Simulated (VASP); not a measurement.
# MgPH6NO5 (Pmn2_1) in VASP: single point with LDA

Aim: the single point of MgPH6NO5 with LDA.

All numbers are computed with VASP 6.6.1; they aren't measurements. Logs are shortened: lines on timing, memory, paths and dates and some standing lists are left out, and cuts for length are marked.

## Step 1: The cell of the first run

The structure is orthorhombic, space group Pmn2_1 (No. 31). Conventional cell: a = 5.503 Å, b = 8.756 Å, c = 4.643 Å, α = 90.00°, β = 90.00°, γ = 90.00°. Within 2.8 Å of Mg (site symmetry m) lie 6 O at 2.00 to 2.16 Å and 4 H at 2.60 to 2.70 Å and 1 P at 2.74 Å. H (site symmetry m) has 1 N at 1.07 Å within 1.4 Å. H (site symmetry m) has 1 N at 1.06 Å within 1.4 Å. Within 1.4 Å of H (site symmetry 1) lie 1 N at 1.04 Å. H (site symmetry 1) has 1 O at 1.00 Å within 1.3 Å. Within 2.0 Å of P (site symmetry m) lie 4 O at 1.51 to 1.55 Å. Within 1.4 Å of N (site symmetry m) lie 4 H at 1.04 to 1.07 Å. O (site symmetry m) has 1 P at 1.51 Å and 1 Mg at 2.00 Å within 2.0 Å.

## Step 2: Single point, LDA

Input file INCAR:

```
PREC = Accurate ; ENCUT = 520
EDIFF = 1E-7 ; ISMEAR = 0
SIGMA = 0.02 ; LREAL = Auto
LASPH = T ; NELM = 100
ALGO = Normal ; ISIF = 2
LWAVE = F ; LCHARG = F
NBANDS = 68
```

Input file KPOINTS:

```
Automatic mesh
0
Gamma
  4 4 6
```

Input file POSCAR:

```
MgPH6NO5
1.0
    5.5034549654      0.0000000000      0.0000000000
    0.0000000000      8.7560326004      0.0000000000
    0.0000000000      0.0000000000      4.6434708940
Mg H P N O
2 12 2 2 10
Direct
    0.0000000000      0.9763024517      0.0179434767
    0.5000000000      0.0236975483      0.5179434767
    0.0000000000      0.4584831614      0.3366001440
    0.5000000000      0.5415168386      0.8366001440
    0.0000000000      0.4532762561      0.9604945240
    0.5000000000      0.5467237439      0.4604945240
    0.1569988160      0.5922046839      0.1405760310
    0.3430011840      0.4077953161      0.6405760310
    0.8430011840      0.5922046839      0.1405760310
    0.6569988160      0.4077953161      0.6405760310
    0.1430478455      0.8143693466      0.5809948521
    0.3569521545      0.1856306534      0.0809948521
    0.8569521545      0.8143693466      0.5809948521
    0.6430478455      0.1856306534      0.0809948521
    0.0000000000      0.1918264167      0.5894772878
    0.5000000000      0.8081735833      0.0894772878
    0.0000000000      0.5254601323      0.1450716689
    0.5000000000      0.4745398677      0.6450716689
    0.0000000000      0.1617308007      0.2688642515
    0.5000000000      0.8382691993      0.7688642515
    0.0000000000      0.3653438714      0.6450244372
    0.5000000000      0.6346561286      0.1450244372
    0.2222913061      0.1164050117      0.7390446882
    0.2777086939      0.8835949883      0.2390446882
    0.7777086939      0.1164050117      0.7390446882
    0.7222913061      0.8835949883      0.2390446882
    0.0000000000      0.8037550343      0.7107930676
    0.5000000000      0.1962449657      0.2107930676
```

Potentials or basis: VASP PAW LDA potentials, release 64 (Mg, H, P, N, O).

On the command line:

```bash
$ cat potpaw_LDA.64/Mg/POTCAR potpaw_LDA.64/H/POTCAR potpaw_LDA.64/P/POTCAR potpaw_LDA.64/N/POTCAR potpaw_LDA.64/O/POTCAR > POTCAR
$ mpirun -np 1 vasp_std > vasp.out
```

OUTCAR:

```text
PREC = Accurate
   ENCUT = 520
   EDIFF = 1E-7
   ISMEAR = 0
   LREAL = Auto
   LASPH = T
   NELM = 100
   ISIF = 2

 ion  position               nearest neighbor table
   1  0.000  0.976  0.018-  19 2.00  24 2.01  26 2.01  27 2.08  23 2.16  25 2.16  15 2.74  16 3.14
                            16 3.14  15 3.26   2 3.62   2 3.62   2 3.62   2 3.62
   2  0.500  0.024  0.518-  20 2.00  23 2.01  25 2.01  28 2.08  26 2.16  24 2.16  16 2.74  15 3.14
                            15 3.14  16 3.26   1 3.62   1 3.62   1 3.62   1 3.62
   3  0.000  0.458  0.337-  17 1.07
   4  0.500  0.542  0.837-  18 1.07
   5  0.000  0.453  0.960-  17 1.06
   6  0.500  0.547  0.460-  18 1.06
   7  0.157  0.592  0.141-  17 1.04
   8  0.343  0.408  0.641-  18 1.04
   9  0.843  0.592  0.141-  17 1.04
  10  0.657  0.408  0.641-  18 1.04
  11  0.143  0.814  0.581-  27 1.00
  12  0.357  0.186  0.081-  28 1.00
  13  0.857  0.814  0.581-  27 1.00
  14  0.643  0.186  0.081-  28 1.00
  15  0.000  0.192  0.589-  19 1.51  21 1.54  23 1.55  25 1.55   1 2.74   2 3.14   2 3.14   1 3.26

  16  0.500  0.808  0.089-  20 1.51  22 1.54  24 1.55  26 1.55   2 2.74   1 3.14   1 3.14   2 3.26

  17  0.000  0.525  0.145-   7 1.04   9 1.04   5 1.06   3 1.07
  18  0.500  0.475  0.645-   8 1.04  10 1.04   6 1.06   4 1.07
  19  0.000  0.162  0.269-  15 1.51   1 2.00
  20  0.500  0.838  0.769-  16 1.51   2 2.00
  21  0.000  0.365  0.645-  15 1.54
  22  0.500  0.635  0.145-  16 1.54
  23  0.222  0.116  0.739-  15 1.55   2 2.01   1 2.16
  24  0.278  0.884  0.239-  16 1.55   1 2.01   2 2.16
  25  0.778  0.116  0.739-  15 1.55   2 2.01   1 2.16
  26  0.722  0.884  0.239-  16 1.55   1 2.01   2 2.16
  27  0.000  0.804  0.711-  11 1.00  13 1.00   1 2.08
  28  0.500  0.196  0.211-  12 1.00  14 1.00   2 2.08

  LATTYP: Found a simple orthorhombic cell.
 ALAT       =     4.6434708940
 B/A-ratio  =     1.1852028560
 C/A-ratio  =     1.8856654430

  Lattice vectors:

 A1 = (   0.0000000000,   0.0000000000,   4.6434708940)
 A2 = (   5.5034549654,   0.0000000000,   0.0000000000)
 A3 = (   0.0000000000,   8.7560326004,   0.0000000000)

Analysis of symmetry for initial positions (statically):
=====================================================================
 Subroutine PRICEL returns:
 Original cell was already a primitive cell.

 Routine SETGRP: Setting up the symmetry group for a
 simple orthorhombic supercell.

 Subroutine GETGRP returns: Found  4 space group operations
 (whereof  2 operations were pure point group operations)
 out of a pool of  8 trial point group operations.

The static configuration has the point symmetry C_1h.
 The point group associated with its full space group is C_2v.

Analysis of symmetry for dynamics (positions and initial velocities):
=====================================================================
 Subroutine PRICEL returns:
 Original cell was already a primitive cell.

 Routine SETGRP: Setting up the symmetry group for a
 simple orthorhombic supercell.

 Subroutine GETGRP returns: Found  4 space group operations
 (whereof  2 operations were pure point group operations)
 out of a pool of  8 trial point group operations.

The dynamic configuration has the point symmetry C_1h.
 The point group associated with its full space group is C_2v.

 Subroutine INISYM returns: Found  4 space group operations
 (whereof  2 operations are pure point group operations),
 and found     1 'primitive' translations

----------------------------------------------------------------------------------------

                                     Primitive cell

  volume of cell :     223.7616

  direct lattice vectors                    reciprocal lattice vectors
     5.503454965  0.000000000  0.000000000     0.181704040  0.000000000  0.000000000
     0.000000000  8.756032600  0.000000000     0.000000000  0.114206975  0.000000000
     0.000000000  0.000000000  4.643470894     0.000000000  0.000000000  0.215356147

  length of vectors
     5.503454965  8.756032600  4.643470894     0.181704040  0.114206975  0.215356147

  position of ions in fractional coordinates (direct lattice)
     0.000000000  0.976302452  0.017943477
     0.500000000  0.023697548  0.517943477
     0.000000000  0.458483161  0.336600144
     0.500000000  0.541516839  0.836600144
     0.000000000  0.453276256  0.960494524
     0.500000000  0.546723744  0.460494524
[... 20 lines left out ...]
     0.000000000  0.803755034  0.710793068
     0.500000000  0.196244966  0.210793068

  ion indices of the primitive-cell ions
   primitive index   ion index
                 1           1
                 2           2
                 3           3
                 4           4
                 5           5
                 6           6
[... 20 lines left out ...]
                27          27
                28          28

----------------------------------------------------------------------------------------

 KPOINTS: Automatic mesh

Automatic generation of k-mesh.
 Grid dimensions read from file:
 generate k-points for:    4    4    6

 Generating k-lattice:

  Cartesian coordinates                     Fractional coordinates (reciprocal lattice)
     0.045426010  0.000000000  0.000000000     0.250000000  0.000000000  0.000000000
     0.000000000  0.028551744  0.000000000     0.000000000  0.250000000  0.000000000
     0.000000000  0.000000000  0.035892691     0.000000000  0.000000000  0.166666667

  Length of vectors
     0.045426010  0.028551744  0.035892691

  Shift w.r.t. Gamma in fractional coordinates (k-lattice)
     0.000000000  0.000000000  0.000000000

 Subroutine IBZKPT returns following result:
 ===========================================

 Found     36 irreducible k-points:

 Following reciprocal coordinates:
            Coordinates               Weight
  0.000000  0.000000  0.000000      1.000000
  0.250000  0.000000  0.000000      2.000000
  0.500000  0.000000  0.000000      1.000000
  0.000000  0.250000  0.000000      2.000000
  0.250000  0.250000  0.000000      4.000000
  0.500000  0.250000  0.000000      2.000000
[... 16 lines left out ...]
  0.250000  0.250000  0.333333      8.000000
  0.500000  0.250000  0.333333      4.000000
 [... further k-points ...]
   k-points           NKPTS =     36   k-points in BZ     NKDIM =     36   number of bands    NBANDS=     68
   number of dos      NEDOS =    301   number of ions     NIONS =     28
   total plane-waves  NPLWV = 105840
   dimension x,y,z NGX =    42 NGY =   70 NGZ =   36
   dimension x,y,z NGXF=    84 NGYF=  140 NGZF=   72
   ions per type =               2  12   2   2  10
   NGX,Y,Z   is equivalent  to a cutoff of  12.69, 13.29, 12.89 a.u.
   NGXF,Y,Z  is equivalent  to a cutoff of  25.37, 26.58, 25.78 a.u.
 SYSTEM =  unknown system
   PREC   = accura    normal or accurate (medium, high low for compatibility)
   ISTART =      0    job   : 0-new  1-cont  2-samecut
   ICHARG =      2    charge: 1-file 2-atom 10-const
   ISPIN  =      1    spin polarized calculation?
   LNONCOLLINEAR =      F non collinear calculations
   LSORBIT =      F    spin-orbit coupling
   LASPH  =      T    aspherical Exc in radial PAW
   ENCUT  =  520.0 eV  38.22 Ry    6.18 a.u.  10.23 16.28  8.63*2*pi/ulx,y,z
   NELM   =    100;   NELMIN=  2; NELMDL= -5     # of ELM steps
   EDIFF  = 0.1E-06   stopping-criterion for ELM
   LREAL  =      T    real-space projection
   EDIFFG = 0.1E-05   stopping-criterion for IOM
   NSW    =      0    number of steps for IOM
   IBRION =     -1    ionic relax: 0-MD 1-quasi-New 2-CG
   NFREE  =      0    steps in history (QN), initial steepest desc. (CG)
   ISIF   =      2    stress and relaxation
   ISYM   =      2    0-nonsym 1-usesym 2-fastsym
   POTIM  = 0.5000    time-step for ionic-motion
   TEBEG  =    0.0;   TEEND  =   0.0 temperature during run
   PSTRESS=    0.0 pullay stress
   NELECT =      96.0000    total number of electrons
   NUPDOWN=      -1.0000    fix difference up-down
   EMIN   =  10.00;   EMAX   =-10.00  energy-range for DOS
   EFERMI =   0.00;   METHOD = LEGACY
   ISMEAR =     0;   SIGMA  =   0.02  broadening in eV -4-tet -1-fermi 0-gaus
   EFERMI_NEDOS =   21; number of points for ismear=-14 and -15
   IALGO  =     38    algorithm
   IMIX   =      4    mixing-type and parameters
     AMIX     =   0.40;   BMIX     =  1.00
     AMIX_MAG =   1.60;   BMIX_MAG =  1.00
  volume/ion in A,a.u.               =       7.99        53.93
  Fermi-wavevector in a.u.,A,eV,Ry     =   1.234725  2.333291 20.742689  1.524545
  Thomas-Fermi vector in A             =   2.369403
   LORBIT       =      0    0 simple, 1 ext, 2 COOP (PROOUT), +10 PAW based schemes
   GGA     = CA    functional components
   LHFCALC =     F    Hartree Fock is set to
   AEXX    =    0.0000 exact exchange contribution
   IVDW    =     0    specifies the selected vdW correction
   LEPSILON=     F    determine dielectric tensor
   LRPA    =     F    only Hartree local field effects (RPA)
 non-spin polarized calculation
 Gauss-broadening in eV      SIGMA  =   0.02
  energy-cutoff  :      520.00
  volume of cell :      223.76
 maximum number of plane-waves:      6064
 NGX is ok and might be reduce to    42
   NGX = 21   NGY = 33   NGZ = 17

 number of electron      96.0000005 magnetization

 Free energy of the ion-electron system (eV)
  ---------------------------------------------------
  ext. energy  EPLUGINS =         0.00000000
  ---------------------------------------------------
  free energy    TOTEN  =      -176.59027093 eV

  energy without entropy =     -176.59027093  energy(sigma->0) =     -176.59027093

 E-fermi :   0.6324     XC(G=0): -10.0567

 val. band max:        0.4545677288   @ k =   0.0000   0.5000   0.5000
 cond. band min:       5.6986044236   @ k =   0.0000   0.0000   0.0000
 fundamental gap:      5.2440366948
 Fermi energy:         0.6324132791

 k-point     1 :       0.0000    0.0000    0.0000
  band No.  band energies     occupation
      1     -19.6117      2.00000
      2     -19.3776      2.00000
      3     -17.9889      2.00000
      4     -17.9534      2.00000
      5     -17.1629      2.00000
      6     -16.8240      2.00000
[... 1501 lines left out ...]
     59      10.7483      0.00000
     60      10.7528      0.00000

 [... further k-points ...]

 [bands above 60 left out]

------------------------ aborting loop because EDIFF is reached ----------------------------------------

  FORCE on cell =-STRESS in cart. coord.  units (eV):
  Direction    XX          YY          ZZ          XY          YZ          ZX
  --------------------------------------------------------------------------------------
  -------------------------------------------------------------------------------------
  Total       -0.4681008     -0.9681123     -0.9913211      0.0000000      0.0000000      0.0000000
  in kB       -3.3516946     -6.9318763     -7.0980559      0.0000000      0.0000000      0.0000000
  external PRESSURE =      -5.7938756 kB  Pullay stress =       0.0000000 kB

 VOLUME and BASIS-vectors are now :
 -----------------------------------------------------------------------------
  energy-cutoff  :      520.00
  volume of cell :      223.76
      direct lattice vectors                 reciprocal lattice vectors
     5.503454965  0.000000000  0.000000000     0.181704040  0.000000000  0.000000000
     0.000000000  8.756032600  0.000000000     0.000000000  0.114206975  0.000000000
     0.000000000  0.000000000  4.643470894     0.000000000  0.000000000  0.215356147

 POSITION                                       TOTAL-FORCE (eV/Angst)
 -----------------------------------------------------------------------------------
      0.00000      8.54854      0.08332         0.000000     -0.001176      0.002736
      2.75173      0.20750      2.40506         0.000000      0.001176      0.002736
      0.00000      4.01449      1.56299         0.000000     -0.021248      0.039024
      2.75173      4.74154      3.88473         0.000000      0.021248      0.039024
      0.00000      3.96890      4.46003         0.000000     -0.026504     -0.042306
      2.75173      4.78713      2.13829         0.000000      0.026504     -0.042306
[... 20 lines left out ...]
      0.00000      7.03771      3.30055         0.000000      0.022827      0.140508
      2.75173      1.71833      0.97881         0.000000     -0.022827      0.140508
 -----------------------------------------------------------------------------------
    total drift:                                0.000000      0.000000      0.001757

  FREE ENERGIE OF THE ION-ELECTRON SYSTEM (eV)
  ---------------------------------------------------
  free  energy   TOTEN  =      -176.5902709260 eV

  energy  without entropy=     -176.5902709260  energy(sigma->0) =     -176.59027093
```

It took 13 min on 1 thread of Intel Xeon 8259CL, shared host; peak memory 0.49 GiB.

What came out:

| Item | Value |
| --- | --- |
| Free energy | -176.5903 eV |
| Pressure | -0.6 GPa |
| Largest force | 0.159 eV/Å |
| Band gap on the k mesh | 5.24 eV (least direct gap 5.30 eV) |

Forces in eV/Å, atoms in the order of the input:
```
Mg   0.000 -0.001  0.003
Mg   0.000  0.001  0.003
H    0.000 -0.021  0.039
H    0.000  0.021  0.039
H    0.000 -0.027 -0.042
H    0.000  0.027 -0.042
H    0.039  0.024 -0.002
H   -0.039 -0.024 -0.002
H   -0.039  0.024 -0.002
H    0.039 -0.024 -0.002
H    0.141  0.005 -0.073
H   -0.141 -0.005 -0.073
H   -0.141  0.005 -0.073
H    0.141 -0.005 -0.073
P    0.000  0.010 -0.027
P    0.000 -0.010 -0.027
N    0.000  0.009  0.002
N    0.000 -0.009  0.002
O    0.000 -0.019  0.079
O    0.000  0.019  0.079
O    0.000 -0.083 -0.007
O    0.000  0.083 -0.007
O   -0.035 -0.007 -0.019
O    0.035  0.007 -0.019
O    0.035 -0.007 -0.019
O   -0.035  0.007 -0.019
O    0.000  0.023  0.141
O    0.000 -0.023  0.141
```

Stress tensor (GPa, compression positive):
```
-0.34  0.00  0.00
 0.00 -0.69  0.00
 0.00  0.00 -0.71
```
